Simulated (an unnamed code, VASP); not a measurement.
# One calculation of O, two programs

```
O
1.0
     0.00000    1.59379    3.62710
     1.58350    0.00000    3.62710
     1.58350    1.59379    0.00000
O
2
Direct
  0.08085 0.08085 0.91915
  0.91915 0.91915 0.08085
```

Change from the starting cell: volume 9.154 Å^3 an atom, stretch along c over the lengths across it, relative to the relaxed cell 1.0000.

Alike in both runs: task single point; functional LDA; k mesh 22 × 22 × 22; occupations gaussian, width 0.15 eV; no spin polarisation.

|  | VASP | unnamed code |
| --- | --- | --- |
| version | VASP 6.6.1 | unnamed code |
| potentials or method | VASP PAW LDA potentials, release 64 (O) | scalar-relativistic, plane waves, PAW |
| plane-wave cutoff (eV) | 520 | 520 |
| valence electrons in the cell | 12 | 12 |

|  | VASP | unnamed code | unnamed code less VASP |
| --- | --- | --- | --- |
| gap on the k mesh at the Fermi level (eV) | none | none | - |
| pressure (GPa) | 16.7 | 9.1 | -7.60 |
| traceless stress, the component that is largest in VASP (GPa) | 24.74 | 9.34 | -15.407 |
| rms of the force components (eV/Å) | 2.319 | 0.985 | -1.3344 |

LDA's correlation is that of Perdew and Zunger in VASP and of Perdew and Wang (1992) in the unnamed code. Atom by atom the forces differ by 1.334 eV/Å (rms over components). A gap of «none» marks a metal or a gap that the smearing closes.

Noted on VASP's run: the standard files for N, O and F lose accuracy on very short bonds; spin is off for a triplet molecule.

Run times:

- unnamed code: 14 s of wall time on 1 thread of an AMD EPYC 7R43 (Zen 3), started by `dft run input.yaml --threads 1 --pin off --max-ram 2048MiB --backend cpu --events-out ev --progress --plain --runs-dir out`.

Each run was timed once on a host shared with other jobs, which can slow it. A run may also have computed things that aren't shown. The unnamed code was a development build. These times show the scale of the cost.
